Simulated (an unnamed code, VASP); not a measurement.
## One calculation of Mg, two programs

File INCAR:

```
SYSTEM = Mg
PREC     = Accurate       ! precision mode
ENCUT    = 840            ! plane-wave cutoff, eV
EDIFF    = 1E-7           ! SCF threshold, eV
ISMEAR   = 0              ! smearing method
SIGMA    = 0.1            ! smearing width, eV
LREAL    = .FALSE.        ! projectors in reciprocal space
LASPH    = .TRUE.         ! aspherical terms in the spheres
NELM     = 120            ! most SCF steps
ALGO     = Normal         ! electronic algorithm
ISIF     = 3              ! what is computed and relaxed
LWAVE    = .FALSE.        ! write WAVECAR
LCHARG   = .FALSE.        ! write CHGCAR
GGA      = PE             ! functional
IBRION   = 2              ! ionic algorithm
NSW      = 90             ! ionic steps
EDIFFG   = -0.04          ! ionic threshold
GGA_COMPAT= .FALSE.      
NELMIN   = 4
```

File KPOINTS:

```
regular mesh
0
G
  6 6 6
  0 0 0
```

POSCAR

```
Mg
1.0
    4.4948588000      0.0000000000      0.0000000000
   -2.2474294000      3.8926619100      0.0000000000
    0.0000000000      0.0000000000      2.7245897600
Mg
2
Direct
    0.3333333300      0.6666666700      0.0000000000
    0.6666666700      0.3333333300      0.0000000000
```

Input for the unnamed code:

```yaml
crystal:
  lattice:
    - [4.4948588, 0.0, 0.0]
    - [-2.2474294, 3.89266191, 0.0]
    - [0.0, 0.0, 2.72458976]
  atoms:
    - { symbol: Mg, position: [0.33333333, 0.66666667, 0.0] }
    - { symbol: Mg, position: [0.66666667, 0.33333333, 0.0] }
basis:
  ecutwfc: 420
kpoints:
  mp_grid: { grid: [6, 6, 6] }
hamiltonian:
  xc: pbe
scf:
  occupations: { method: gaussian, width: 0.1 }
  lower_state_search: "off"
output:
  forces: true
  stress: true
  eigenvalues: true
relax:
  adjacent_minimum: "off"
  f_tol: 0.04
  max_steps: 70
  cell: { stress_tol: 0.4 }
```

Alike in both runs: task relaxation of cell and atoms; functional PBE; k mesh 6 × 6 × 6; occupations gaussian, width 0.1 eV; no spin polarisation.

|  | VASP | unnamed code |
| --- | --- | --- |
| version | VASP 6.6.1 | unnamed code |
| potentials or method | VASP PAW PBE potentials, release 64 (Mg_sv), cutoff 840 eV | scalar-relativistic, plane waves, PAW |
| valence electrons in the cell | 20 | 20 |

|  | VASP | unnamed code | unnamed code less VASP |
| --- | --- | --- | --- |
| gap on the k mesh at the Fermi level, each at its own relaxed structure (eV) | none | none | - |
| relaxed volume (Å³/atom) | 33.41 | 33.86 | +0.452 |
| relaxed length of the cell vector where the two differ most in proportion (Å) | 5.135 | 5.159 | +0.0241 |

A gap of «none» marks a metal or a gap that the smearing closes.

The k mesh is coarse, so the values compare programs but aren't converged. Noted on VASP's run: the volume moved by over 15 %.

Cost of the runs:

- unnamed code: 12 s of wall time on 1 thread of an Intel Xeon at 2.5 GHz (Skylake/Cascade Lake), started by `dft run input.yaml --threads 1 --pin off --max-ram 2560MiB --backend cpu --events-out ev --progress --plain --runs-dir out`.

Each run was timed once on a shared host, so it is rough. The unnamed code's time covers its whole relaxation, of 6 steps. The unnamed code was a development build. These times show the scale of the cost.
